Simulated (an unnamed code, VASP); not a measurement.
# One calculation of AlGa2N2, two programs

```
Al Ga N
1.0
    -1.95634    1.95634    4.16778
     1.95634   -1.95634    4.16778
     1.95634    1.95634   -4.16778
Al Ga N
1 2 2
Direct
  0.00000 0.00000 0.00000
  0.34213 0.34213 0.00000
  0.65787 0.65787 0.00000
  0.75000 0.25000 0.50000
  0.25000 0.75000 0.50000
```

Change from the starting cell: species swapped into the Dy2SbO2 type (I4/mmm, No. 139).

Alike in both runs: functional PBE; k mesh 14 × 14 × 14; occupations gaussian, width 0.1 eV; no spin polarisation.

The unnamed code relaxed the structure, and its values are those at the end. VASP's run is a single point on that final structure, the one shown.

|  | VASP | unnamed code |
| --- | --- | --- |
| version | VASP 6.6.1 | unnamed code |
| potentials or method | VASP PAW PBE potentials, release 64 (Al, Ga_d, N) | scalar-relativistic, plane waves, PAW |
| plane-wave cutoff (eV) | 520 | 420 |
| valence electrons in the cell | 39 | 39 |

|  | VASP | unnamed code | unnamed code less VASP |
| --- | --- | --- | --- |
| gap on the k mesh at the Fermi level (eV) | none | none | - |
| pressure (GPa) | 0.3 | 0.0 | -0.27 |
| rms of the force components (eV/Å) | 0.011 | 0.000 | -0.0105 |

A gap of «none» marks a metal or a gap that the smearing closes.

Run times:

|  | unnamed code | VASP |
| --- | --- | --- |
| wall time | 261 s | not given |
| run on | 1 thread | 1 core |
| processor | Intel Xeon at 2.5 GHz (Skylake/Cascade Lake) | Intel Xeon 8259CL |
| launch command | `dft run input.yaml --threads 1 --pin off --max-ram 2560MiB --backend cpu --events-out ev --progress --plain --runs-dir out` | `mpirun -np 1 vasp_std > vasp.out` |

Each time is that of a single run on a host shared with other jobs, which can slow it. The unnamed code's time covers its whole relaxation, of 6 steps. The unnamed code was a development build. These times show the scale of the cost.
